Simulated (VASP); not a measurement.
## P: single point with PBE

The system is P, a slab with vacuum.

```
P
1.0
     3.20403    0.00000    0.00000
     0.00000   33.81708    0.00000
     0.00000    0.00000    4.71125
P
4
Cartesian
  0.0000 32.7663 2.7798
  0.0000 1.0508 1.9314
  1.6020 1.0508 0.4242
  1.6020 32.7663 4.2871
```

This cell differs from its parent crystal: biaxial strain in the a-b plane: -3.0 %, then relaxed in part.

```
Program             : VASP 6.6.1
Task                : single point
Functional          : PBE
Potentials or basis : VASP PAW PBE potentials, release 64 (P)
Cutoff              : 520 eV
k mesh              : 8 × 1 × 6
Occupations         : gaussian, width 0.02 eV
Spin                : no spin polarisation
```

```yaml
Largest_force: 0.052 eV/Å
Band_gap_on_the_k_mesh: 0.86 eV
```

Forces in eV/Å, atoms in the order of the input:
```
P    0.000  0.028  0.043
P    0.000 -0.028 -0.043
P    0.000 -0.028  0.043
P    0.000  0.028 -0.043
```

Levels at points of the mesh, in eV from the valence-band top:
```
           k point  band 7  band 8  band 9  band 10  band 11  band 12  band 13  band 14
(0.00, 0.00, 0.00)   -2.81   -1.71   -1.30     0.00     0.86     2.18     3.26     3.65
(0.50, 0.00, 0.00)   -2.67   -2.67   -1.85    -1.85     1.18     1.18     2.22     2.22
(0.00, 0.00, 0.50)   -2.07   -2.07   -1.33    -1.33     2.62     2.62     3.63     3.63
(0.50, 0.00, 0.50)   -4.44   -4.44   -0.99    -0.99     2.42     2.42     3.64     3.64
```

Run time: 2.4 min on 1 thread of Intel(R) Xeon(R) Platinum 8488C (Sapphire Rapids) (shared host), peak memory 0.53 GiB.

Caveat: the cell differs from its parent crystal (biaxial strain in the a-b plane: -3.0 %, then relaxed in part); there is no dipole correction, which matters where the two faces differ.
